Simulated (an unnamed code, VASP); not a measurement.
## PbF2 in VASP and in the unnamed code

```
Pb F
1.0
     0.00000    2.94581    2.94581
     2.94581    0.00000    2.94581
     2.94581    2.94581    0.00000
Pb F
1 2
Direct
  0.00000 0.00000 0.00000
  0.25000 0.25000 0.25000
  0.75000 0.75000 0.75000
```

Alike in both runs: task single point; functional PBE; k mesh 8 × 8 × 8; occupations fermi-dirac, width 0.02 eV; no spin polarisation.

|  | VASP | unnamed code |
| --- | --- | --- |
| version | VASP 6.6.1 | unnamed code |
| potentials or method | VASP PAW PBE potentials, release 64 (Pb_d, F) | plane waves, PAW |
| plane-wave cutoff (eV) | 600 | 420 |
| valence electrons in the cell | 28 | 28 |

|  | VASP | unnamed code | unnamed code less VASP |
| --- | --- | --- | --- |
| gap on the k mesh at the Fermi level (eV) | 4.41 | 4.41 | +0.002 |
| pressure (GPa) | 3.9 | 4.2 | +0.25 |

Neither program's run includes spin-orbit coupling.

How long it took:

- unnamed code: 0.72 s of wall time on 4 threads of an Arm Neoverse V1, started by `dft run input.yaml --threads 4 --pin off --max-ram 5529MiB --backend cpu --events-out ev --progress --plain --runs-dir out`.

Each run was timed once on a host shared with other jobs, which can slow it. A run may also have computed things that aren't shown. The unnamed code was a development build. These times show the scale of the cost.
